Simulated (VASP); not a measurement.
# ZrTeSe in VASP: single point with PBE+D3(BJ)

Aim: the single point of ZrTeSe with PBE+D3(BJ).

Everything below comes from runs of VASP 6.6.1. Logs are shortened: lines on timing, memory, paths and dates and some standing lists are left out, and cuts for length are marked.

## (1) The cell of the first run

The cell holds a slab with vacuum, 6 atoms: a = 3.767 Å, b = 3.767 Å, c = 24.597 Å, α = 90.00°, β = 90.00°, γ = 120.00°.

## (2) Single point, PBE+D3(BJ), collinear spin, zero start

The input, INCAR:

```
ALGO = Normal
DIPOL = 0.5 0.5 0.402
EDIFF = 1E-6
ENCUT = 400
GGA = PE
GGA_COMPAT = False
IDIPOL = 3
ISIF = 2
ISMEAR = 0
ISPIN = 2
IVDW = 12
LASPH = True
LCHARG = False
LDIPOL = True
LMAXMIX = 4
LORBIT = 11
LREAL = False
LWAVE = False
MAGMOM = 0 0 0 0 0 0
NBANDS = 37
NELM = 200
NELMDL = -8
PREC = Accurate
SIGMA = 0.05
```

The input, KPOINTS:

```
k-points
0
Gamma
  9 9 1
```

The input, POSCAR:

```
ZrTeSe
1.0
    3.7665601889      0.0000000000      0.0000000000
   -1.8832800945      3.2619368084      0.0000000000
    0.0000000000      0.0000000000     24.5974557627
Zr Se Te
2 2 2
Direct
    0.0000000000      0.0000000000      0.2632163283
    0.0000000000      0.5000000000      0.5526254424
    0.3333333333      0.6666666667      0.3272179025
    0.3333333333      1.1666666667      0.6166270166
    0.3333333333      0.6666666667      0.1829457503
    0.3333333333      1.1666666667      0.4723548644
```

Potentials or basis: VASP PAW PBE potentials, release 64 (Zr_sv, Se, Te).

Started as:

```sh
$ cat potpaw_PBE.64/Zr_sv/POTCAR potpaw_PBE.64/Se/POTCAR potpaw_PBE.64/Te/POTCAR > POTCAR
$ mpirun -np 1 vasp_std > vasp.out
```

OUTCAR:

```text
EDIFF = 1E-6
   ENCUT = 400
   GGA = PE
   ISIF = 2
   ISMEAR = 0
   ISPIN = 2
   IVDW = 12
   LASPH = True
   LORBIT = 11
   LREAL = False
   NELM = 200
   NELMDL = -8
   PREC = Accurate
 IVDW          = 12

 ion  position               nearest neighbor table
   1  0.000  0.000  0.263-   3 2.68   3 2.68   3 2.68   5 2.94   5 2.94   5 2.94
   2  0.000  0.500  0.553-   4 2.68   4 2.68   4 2.68   6 2.94   6 2.94   6 2.94
   3  0.333  0.667  0.327-   1 2.68   1 2.68   1 2.68
   4  0.333  0.167  0.617-   2 2.68   2 2.68   2 2.68
   5  0.333  0.667  0.183-   1 2.94   1 2.94   1 2.94
   6  0.333  0.167  0.472-   2 2.94   2 2.94   2 2.94

  LATTYP: Found a hexagonal cell.
 ALAT       =     3.7665601889
 C/A-ratio  =     6.5304825966

  Lattice vectors:

 A1 = (   3.7665601889,   0.0000000000,   0.0000000000)
 A2 = (  -1.8832800945,   3.2619368084,   0.0000000000)
 A3 = (   0.0000000000,   0.0000000000,  24.5974557627)

Analysis of symmetry for initial positions (statically):
=====================================================================
 Subroutine PRICEL returns:
 Original cell was already a primitive cell.

 Routine SETGRP: Setting up the symmetry group for a
 hexagonal supercell.

 Subroutine GETGRP returns: Found  2 space group operations
 (whereof  2 operations were pure point group operations)
 out of a pool of 24 trial point group operations.

The static configuration has the point symmetry C_1h.

Analysis of symmetry for dynamics (positions and initial velocities):
=====================================================================
 Subroutine PRICEL returns:
 Original cell was already a primitive cell.

 Routine SETGRP: Setting up the symmetry group for a
 hexagonal supercell.

 Subroutine GETGRP returns: Found  2 space group operations
 (whereof  2 operations were pure point group operations)
 out of a pool of 24 trial point group operations.

The dynamic configuration has the point symmetry C_1h.

Analysis of structural, dynamic, and magnetic symmetry:
=====================================================================
 Subroutine PRICEL returns:
 Original cell was already a primitive cell.

 Routine SETGRP: Setting up the symmetry group for a
 hexagonal supercell.

 Subroutine GETGRP returns: Found  2 space group operations
 (whereof  2 operations were pure point group operations)
 out of a pool of 24 trial point group operations.

[... 153 lines left out ...]

 Free energy of the ion-electron system (eV)
  ---------------------------------------------------
  ext. energy  EPLUGINS =         0.00000000
  ---------------------------------------------------
  free energy    TOTEN  =       -36.36034197 eV

  energy without entropy =      -36.36010127  energy(sigma->0) =      -36.36022162

 E-fermi :   0.5945     XC(G=0):  -5.7147

 val. band max:        0.5271672576   @ k =   0.0000   0.0000   0.0000
 cond. band min:       0.6753059454   @ k =   0.4444   0.0000   0.0000
 fundamental gap:      0.1481386878
 Fermi energy:         0.5945188530

 spin component 1

 k-point     1 :       0.0000    0.0000    0.0000
  band No.  band energies     occupation
      1     -48.7129      1.00000
      2     -48.5346      1.00000
      3     -26.7154      1.00000
      4     -26.7049      1.00000
      5     -26.7036      1.00000
      6     -26.5358      1.00000
[... 925 lines left out ...]
     35       6.2452      0.00000
     36       6.4604      0.00000

 [... further k-points ...]

 spin component 2

 k-point     1 :       0.0000    0.0000    0.0000
  band No.  band energies     occupation
      1     -48.7129      1.00000
      2     -48.5346      1.00000
      3     -26.7154      1.00000
      4     -26.7049      1.00000
      5     -26.7036      1.00000
      6     -26.5358      1.00000
[... 925 lines left out ...]
     35       6.2452      0.00000
     36       6.4604      0.00000

 [... further k-points ...]

 [bands above 36 left out]

------------------------ aborting loop because EDIFF is reached ----------------------------------------

 vacuum level on the upper side and lower side of the slab       (xc-potential included)        -0.267         0.024

 Edisp (eV)   -2.10675

 E8    (eV) :    -1.0032

  FORCE on cell =-STRESS in cart. coord.  units (eV):
  Direction    XX          YY          ZZ          XY          YZ          ZX
  --------------------------------------------------------------------------------------
  -------------------------------------------------------------------------------------
  Total      -0.24294    -0.20621    -0.61617    -0.03181     0.00978     0.01694
  in kB      -1.28795    -1.09322    -3.26663    -0.16864     0.05184     0.08979
  external pressure =       -1.88 kB  Pullay stress =        0.00 kB

 VOLUME and BASIS-vectors are now :
 -----------------------------------------------------------------------------
  energy-cutoff  :      400.00
  volume of cell :      302.21
      direct lattice vectors                 reciprocal lattice vectors
     3.766560189  0.000000000  0.000000000     0.265494231  0.153283166  0.000000000
    -1.883280094  3.261936808  0.000000000     0.000000000  0.306566331  0.000000000
     0.000000000  0.000000000 24.597455763     0.000000000  0.000000000  0.040654611

 POSITION                                       TOTAL-FORCE (eV/Angst)
 -----------------------------------------------------------------------------------
      0.00000      0.00000      6.47445        -0.003956     -0.002284      0.021751
     -0.94164      1.63097     13.59318        -0.001865     -0.001077     -0.052431
     -0.00000      2.17462      8.04873        -0.009200     -0.005312      0.097491
      0.94164      0.54366     15.16746         0.001999      0.001154      0.019358
     -0.00000      2.17462      4.50000         0.005781      0.003338      0.001836
      0.94164      0.54366     11.61873         0.007241      0.004181     -0.088005
 -----------------------------------------------------------------------------------
    total drift:                                0.000022      0.000012      0.000075

  FREE ENERGIE OF THE ION-ELECTRON SYSTEM (eV)
  ---------------------------------------------------
  free  energy   TOTEN  =       -38.4670881505 eV

  energy  without entropy=      -38.4668474500  energy(sigma->0) =      -38.46696780

 vacuum level on the upper side and lower side of the slab         5.733         6.022

 total charge

# of ion       s       p       d       tot
------------------------------------------
    1        2.161   5.988   1.562   9.711
    2        2.162   5.988   1.560   9.710
    3        1.463   2.397   0.030   3.889
    4        1.461   2.399   0.029   3.890
    5        1.381   2.008   0.033   3.422
    6        1.383   2.005   0.034   3.421
--------------------------------------------------
tot         10.011  20.785   3.247  34.043

 magnetization (x)

# of ion       s       p       d       tot
------------------------------------------
    1       -0.000   0.000   0.000   0.000
    2       -0.000   0.000  -0.000  -0.000
    3       -0.000   0.000   0.000   0.000
    4       -0.000   0.000  -0.000  -0.000
    5       -0.000   0.000  -0.000  -0.000
    6        0.000  -0.000  -0.000  -0.000
--------------------------------------------------
tot         -0.000   0.000   0.000  -0.000
```

OSZICAR:

```text
N       E                     dE             d eps       ncg     rms          rms(c)
DAV:   1     0.315817564846E+03    0.31582E+03   -0.18444E+04  4260   0.878E+02
DAV:   2    -0.640043147230E+01   -0.32222E+03   -0.31085E+03  4751   0.237E+02
DAV:   3    -0.362930268983E+02   -0.29893E+02   -0.29440E+02  5619   0.592E+01
DAV:   4    -0.387971214833E+02   -0.25041E+01   -0.24885E+01  6099   0.148E+01
[... 23 lines left out ...]
DAV:  28    -0.363603302068E+02   -0.15014E-04   -0.52591E-07  3220   0.292E-03    0.914E-04
DAV:  29    -0.363603355533E+02   -0.53466E-05   -0.23144E-07  3099   0.161E-03    0.620E-04
DAV:  30    -0.363603407365E+02   -0.51832E-05   -0.11452E-07  3143   0.113E-03    0.513E-04
DAV:  31    -0.363603418745E+02   -0.11380E-05   -0.52025E-08  2984   0.688E-04    0.522E-04
DAV:  32    -0.363603419696E+02   -0.95050E-07   -0.13107E-08  2577   0.353E-04
   1 F= -.38467088E+02 E0= -.38466968E+02  d E =-.240701E-03  mag=    -0.0000
```

Run time: 19 min. Hardware: 1 thread of Oxide Virtual Turin-like, shared host; peak memory 0.6 GiB.

Results:

| Item | Value |
| --- | --- |
| Free energy | -38.4671 eV |
| Largest force | 0.098 eV/Å |
| Band gap on the k mesh | 0.15 eV (least direct gap 0.46 eV) |
| Net moment | 0.00 μB per cell |
| Valence electrons inside the program's atomic spheres | Zr 9.71; Se 3.89; Te 3.42 |
| Dispersion energy per atom | -0.351 eV |

Forces on the atoms (eV/Å):
```
Zr  -0.004 -0.002  0.022
Zr  -0.002 -0.001 -0.052
Se  -0.009 -0.005  0.097
Se   0.002  0.001  0.019
Te   0.006  0.003  0.002
Te   0.007  0.004 -0.088
```

Caveat: semilocal functionals underestimate gaps, and a narrow one can read as zero; spin-orbit coupling is left out, which moves the levels of the heavy elements.
